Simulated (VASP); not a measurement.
# LiH (Fm-3m) in VASP: a series of runs, part 2 of 2

VASP 6.6.1. The steps go on from the part before.

### Step 3. Single point, PBE

This run uses another cell than the first one, of 8.05 Å³/atom.

Contents of INCAR:

```
SYSTEM = LiH
ALGO     = Normal         ! electronic algorithm
EDIFF    = 1E-6           ! SCF threshold, eV
ENCUT    = 750            ! plane-wave cutoff, eV
GGA      = PE             ! functional
GGA_COMPAT= .False.      
ISIF     = 2              ! what is computed and relaxed
ISMEAR   = 0              ! smearing method
LASPH    = .True.         ! aspherical terms in the spheres
LCHARG   = .True.         ! write CHGCAR
LELF     = .True.         ! ELF
LREAL    = .False.        ! projectors in reciprocal space
LVHAR    = .True.       
LWAVE    = .False.        ! write WAVECAR
NBANDS   = 9              ! bands
NELM     = 120            ! most SCF steps
PREC     = Accurate       ! precision mode
SIGMA    = 0.02           ! smearing width, eV
```

Contents of KPOINTS:

```
k-points
0
Gamma
  10 10 10
  0 0 0
```

Contents of POSCAR:

```
LiH
1.0
    0.0000000000      2.0042606808      2.0042606808
    2.0042606808      0.0000000000      2.0042606808
    2.0042606808      2.0042606808      0.0000000000
Li H
1 1
Direct
    0.0000000000      0.0000000000      0.0000000000
    0.5000000000      0.5000000000      0.5000000000
```

Potentials or basis: VASP PAW PBE potentials, release 64 (Li_sv, H).

Command:

```console
$ cat potpaw_PBE.64/Li_sv/POTCAR potpaw_PBE.64/H/POTCAR > POTCAR
$ mpirun -np 1 vasp_std > vasp.out
```

OUTCAR:

```text
SYSTEM = LiH
   EDIFF = 1E-6
   ENCUT = 750
   GGA = PE
   ISIF = 2
   ISMEAR = 0
   LASPH = .True.
   LREAL = .False.
   NELM = 120
   PREC = Accurate

 ion  position               nearest neighbor table
   1  0.000  0.000  0.000-
   2  0.500  0.500  0.500-

  LATTYP: Found a face centered cubic cell.
 ALAT       =     4.0085213616

  Lattice vectors:

 A1 = (   0.0000000000,   2.0042606808,   2.0042606808)
 A2 = (   2.0042606808,   0.0000000000,   2.0042606808)
 A3 = (   2.0042606808,   2.0042606808,   0.0000000000)

Analysis of symmetry for initial positions (statically):
=====================================================================
 Subroutine PRICEL returns:
 Original cell was already a primitive cell.

 Routine SETGRP: Setting up the symmetry group for a
 face centered cubic supercell.

 Subroutine GETGRP returns: Found 48 space group operations
 (whereof 48 operations were pure point group operations)
 out of a pool of 48 trial point group operations.

The static configuration has the point symmetry O_h .

Analysis of symmetry for dynamics (positions and initial velocities):
=====================================================================
 Subroutine PRICEL returns:
 Original cell was already a primitive cell.

 Routine SETGRP: Setting up the symmetry group for a
 face centered cubic supercell.

 Subroutine GETGRP returns: Found 48 space group operations
 (whereof 48 operations were pure point group operations)
 out of a pool of 48 trial point group operations.

The dynamic configuration has the point symmetry O_h .

 Subroutine INISYM returns: Found 48 space group operations
 (whereof 48 operations are pure point group operations),
 and found     1 'primitive' translations

----------------------------------------------------------------------------------------

                                     Primitive cell

  volume of cell :      16.1025

  direct lattice vectors                    reciprocal lattice vectors
     0.000000000  2.004260681  2.004260681    -0.249468547  0.249468547  0.249468547
     2.004260681  0.000000000  2.004260681     0.249468547 -0.249468547  0.249468547
     2.004260681  2.004260681  0.000000000     0.249468547  0.249468547 -0.249468547

  length of vectors
     2.834452637  2.834452637  2.834452637     0.432092198  0.432092198  0.432092198

  position of ions in fractional coordinates (direct lattice)
     0.000000000  0.000000000  0.000000000
     0.500000000  0.500000000  0.500000000

  ion indices of the primitive-cell ions
   primitive index   ion index
                 1           1
                 2           2

----------------------------------------------------------------------------------------

 KPOINTS: k-points

Automatic generation of k-mesh.
 Grid dimensions read from file:
 generate k-points for:   10   10   10

 Generating k-lattice:

  Cartesian coordinates                     Fractional coordinates (reciprocal lattice)
    -0.024946855  0.024946855  0.024946855     0.100000000  0.000000000  0.000000000
     0.024946855 -0.024946855  0.024946855     0.000000000  0.100000000  0.000000000
     0.024946855  0.024946855 -0.024946855     0.000000000  0.000000000  0.100000000

  Length of vectors
     0.043209220  0.043209220  0.043209220

  Shift w.r.t. Gamma in fractional coordinates (k-lattice)
     0.000000000  0.000000000  0.000000000

 Subroutine IBZKPT returns following result:
 ===========================================

 Found     47 irreducible k-points:

 Following reciprocal coordinates:
            Coordinates               Weight
  0.000000  0.000000  0.000000      1.000000
  0.100000  0.000000  0.000000      8.000000
  0.200000  0.000000  0.000000      8.000000
  0.300000  0.000000  0.000000      8.000000
  0.400000  0.000000  0.000000      8.000000
  0.500000  0.000000  0.000000      4.000000
[... 16 lines left out ...]
  0.300000  0.300000  0.000000      6.000000
  0.400000  0.300000  0.000000     24.000000
 [... further k-points ...]
   k-points           NKPTS =     47   k-points in BZ     NKDIM =     47   number of bands    NBANDS=      9
   number of dos      NEDOS =    301   number of ions     NIONS =      2
   total plane-waves  NPLWV =  21952
   dimension x,y,z NGX =    28 NGY =   28 NGZ =   28
   dimension x,y,z NGXF=    56 NGYF=   56 NGZF=   56
   ions per type =               1   1
   NGX,Y,Z   is equivalent  to a cutoff of  16.42, 16.42, 16.42 a.u.
   NGXF,Y,Z  is equivalent  to a cutoff of  32.85, 32.85, 32.85 a.u.
 SYSTEM =  LiH
   PREC   = accura    normal or accurate (medium, high low for compatibility)
   ISTART =      0    job   : 0-new  1-cont  2-samecut
   ICHARG =      2    charge: 1-file 2-atom 10-const
   ISPIN  =      1    spin polarized calculation?
   LNONCOLLINEAR =      F non collinear calculations
   LSORBIT =      F    spin-orbit coupling
   LASPH  =      T    aspherical Exc in radial PAW
   ENCUT  =  750.0 eV  55.12 Ry    7.42 a.u.   6.33  6.33  6.33*2*pi/ulx,y,z
   NELM   =    120;   NELMIN=  2; NELMDL= -5     # of ELM steps
   EDIFF  = 0.1E-05   stopping-criterion for ELM
   LREAL  =      F    real-space projection
   EDIFFG = 0.1E-04   stopping-criterion for IOM
   NSW    =      0    number of steps for IOM
   IBRION =     -1    ionic relax: 0-MD 1-quasi-New 2-CG
   NFREE  =      0    steps in history (QN), initial steepest desc. (CG)
   ISIF   =      2    stress and relaxation
   ISYM   =      2    0-nonsym 1-usesym 2-fastsym
   POTIM  = 0.5000    time-step for ionic-motion
   TEBEG  =    0.0;   TEEND  =   0.0 temperature during run
   PSTRESS=    0.0 pullay stress
   NELECT =       4.0000    total number of electrons
   NUPDOWN=      -1.0000    fix difference up-down
   EMIN   =  10.00;   EMAX   =-10.00  energy-range for DOS
   EFERMI =   0.00;   METHOD = LEGACY
   ISMEAR =     0;   SIGMA  =   0.02  broadening in eV -4-tet -1-fermi 0-gaus
   EFERMI_NEDOS =   21; number of points for ismear=-14 and -15
   IALGO  =     38    algorithm
   IMIX   =      4    mixing-type and parameters
     AMIX     =   0.40;   BMIX     =  1.00
     AMIX_MAG =   1.60;   BMIX_MAG =  1.00
  volume/ion in A,a.u.               =       8.05        54.33
  Fermi-wavevector in a.u.,A,eV,Ry     =   1.029115  1.944746 14.409630  1.059078
  Thomas-Fermi vector in A             =   2.163146
   LORBIT       =      0    0 simple, 1 ext, 2 COOP (PROOUT), +10 PAW based schemes
   GGA     = PE    functional components
   LHFCALC =     F    Hartree Fock is set to
   AEXX    =    0.0000 exact exchange contribution
   IVDW    =     0    specifies the selected vdW correction
   LEPSILON=     F    determine dielectric tensor
   LRPA    =     F    only Hartree local field effects (RPA)
 non-spin polarized calculation
 Gauss-broadening in eV      SIGMA  =   0.02
  energy-cutoff  :      750.00
  volume of cell :       16.10
 maximum number of plane-waves:       763
 NGX is ok and might be reduce to    28
   NGX = 13   NGY = 13   NGZ = 13

 number of electron       4.0000001 magnetization

 Free energy of the ion-electron system (eV)
  ---------------------------------------------------
  ext. energy  EPLUGINS =         0.00000000
  ---------------------------------------------------
  free energy    TOTEN  =        -6.12688871 eV

  energy without entropy =       -6.12688871  energy(sigma->0) =       -6.12688871

 E-fermi :   0.3383     XC(G=0):  -8.5129

 val. band max:        0.0875263173   @ k =   0.5000   0.5000   0.0000
 cond. band min:       3.0688989337   @ k =   0.5000   0.5000   0.0000
 fundamental gap:      2.9813726164
 Fermi energy:         0.3382921459

 k-point     1 :       0.0000    0.0000    0.0000
  band No.  band energies     occupation
      1     -44.1927      2.00000
      2      -5.3526      2.00000
      3      16.1675      0.00000
      4      17.9804      0.00000
      5      17.9804      0.00000
      6      17.9804      0.00000
      7      22.6958      0.00000
      8      22.6958      0.00000
      9      22.6958      0.00000

 k-point     2 :       0.1000    0.0000    0.0000
  band No.  band energies     occupation
      1     -44.1883      2.00000
      2      -5.1754      2.00000
      3      14.7004      0.00000
      4      16.9820      0.00000
      5      17.5918      0.00000
      6      17.5918      0.00000
      7      22.1276      0.00000
      8      23.5359      0.00000
      9      23.5359      0.00000
[... 253 lines left out ...]
 k-point    24 :       0.4000    0.3000    0.0000
  band No.  band energies     occupation
      1     -44.1440      2.00000
      2      -2.2303      2.00000
      3       6.7773      0.00000
      4      10.5634      0.00000
      5      11.8901      0.00000
      6      16.3164      0.00000
      7      17.6361      0.00000
      8      29.6589      0.00000
      9      30.1270      0.00000

 [... further k-points ...]
[... 5 lines left out ...]
  --------------------------------------------------------------------------------------
  -------------------------------------------------------------------------------------
  Total       -0.0237669     -0.0237669     -0.0237669      0.0000000      0.0000000      0.0000000
  in kB       -2.3647742     -2.3647742     -2.3647742      0.0000000      0.0000000      0.0000000
  external PRESSURE =      -2.3647742 kB  Pullay stress =       0.0000000 kB

 VOLUME and BASIS-vectors are now :
 -----------------------------------------------------------------------------
  energy-cutoff  :      750.00
  volume of cell :       16.10
      direct lattice vectors                 reciprocal lattice vectors
     0.000000000  2.004260681  2.004260681    -0.249468547  0.249468547  0.249468547
     2.004260681  0.000000000  2.004260681     0.249468547 -0.249468547  0.249468547
     2.004260681  2.004260681  0.000000000     0.249468547  0.249468547 -0.249468547

 POSITION                                       TOTAL-FORCE (eV/Angst)
 -----------------------------------------------------------------------------------
      0.00000      0.00000      0.00000         0.000000     -0.000000      0.000000
      2.00426      2.00426      2.00426        -0.000000      0.000000     -0.000000
 -----------------------------------------------------------------------------------
    total drift:                                0.000000      0.000000      0.000000

  FREE ENERGIE OF THE ION-ELECTRON SYSTEM (eV)
  ---------------------------------------------------
  free  energy   TOTEN  =        -6.1268887077 eV

  energy  without entropy=       -6.1268887077  energy(sigma->0) =       -6.12688871
```

Wall time 9.7 s (1 thread of AMD EPYC 7R13 (Zen 3), shared host); peak memory 0.12 GiB.

Results:

| Property | Result |
| --- | --- |
| Free energy | -6.1269 eV |
| Pressure | -0.2 GPa |
| Band gap on the k mesh | 2.98 eV |

Levels at points of the mesh, in eV from the valence-band top:
```csv
k point,band 1,band 2,band 3,band 4,band 5
"(0.00, 0.00, 0.00)",-44.28,-5.44,16.08,17.89,17.89
"(0.50, 0.00, 0.00)",-44.23,-2.63,4.91,13.66,16.50
"(0.50, 0.50, 0.00)",-44.22,0.00,2.98,10.82,10.82
```

A k mesh can miss the band edges.

### Step 4. Relaxation of cell and atoms, PBE

This run uses another cell than the first one, of 8.05 Å³/atom.

Contents of INCAR:

```
ALGO = Normal
EDIFF = 1E-7
EDIFFG = -0.01
ENCUT = 750
GGA = PE
GGA_COMPAT = False
IBRION = 2
ISIF = 3
ISMEAR = 0
LASPH = True
LCHARG = False
LREAL = False
LWAVE = False
NELM = 120
NELMIN = 4
NSW = 80
PREC = Accurate
SIGMA = 0.02
```

Contents of KPOINTS:

```
k-points
0
Gamma
  10 10 10
```

POSCAR is that of step 3.

Command:

```console
$ cat potpaw_PBE.64/Li_sv/POTCAR potpaw_PBE.64/H/POTCAR > POTCAR
$ mpirun -np 1 vasp_std > vasp.out
```

It took 11 s on 1 thread of AMD EPYC 7R13 (Zen 3), shared host; peak memory 0.11 GiB.

It converged, with:

* Free energy: -6.1269 eV
* Relaxed volume: 8.04 Å³/atom
* Relaxed cell: a = 2.833 Å, b = 2.833 Å, c = 2.833 Å, α = 60.00°, β = 60.00°, γ = 60.00°
* Space group after relaxing (to 0.1 Å): Fm-3m (No. 225)
* Energy gained by relaxing: 0.0 meV/atom
* Ionic steps: 2
* Pressure after relaxing: -0.2 GPa
* Band gap on the k mesh: 2.98 eV

Final structure:
```
Li H
1.0
     0.00000    2.00316    2.00316
     2.00316    0.00000    2.00316
     2.00316    2.00316    0.00000
Li H
1 1
Direct
  0.00000 0.00000 0.00000
  0.50000 0.50000 0.50000
```

Levels at points of the mesh, in eV from the valence-band top:
```tsv
k point	band 1	band 2	band 3	band 4	band 5
(0.00, 0.00, 0.00)	-44.28	-5.45	16.10	17.91	17.91
(0.50, 0.00, 0.00)	-44.23	-2.63	4.91	13.68	16.52
(0.50, 0.50, 0.00)	-44.22	0.00	2.98	10.82	10.82
```

A k mesh can miss the band edges.

### Step 5. Overview

```tsv
task	cell	k mesh	smearing	gap on the mesh (eV)	pressure (GPa)
single point	a = 3.195 Å, angles 60.0°, 2 atoms	8 × 8 × 8	gaussian 0.1 eV	3.14	-7.3
single point	a = 2.834 Å, angles 60.0°, 2 atoms	10 × 10 × 10	gaussian 0.02 eV	2.98	-0.2
relaxation of cell and atoms	relaxed from a = 2.834 Å, angles 60.0°, 2 atoms	10 × 10 × 10	gaussian 0.02 eV	2.98	-0.2
```

Alike in all rows: level PBE; potentials or basis VASP PAW PBE potentials, release 64 (Li_sv, H); no spin polarisation; cutoff (eV) 750.

Caveats: the cell stands under tension (at least some runs).

Absolute energies hang on the potentials; compare differences alone.
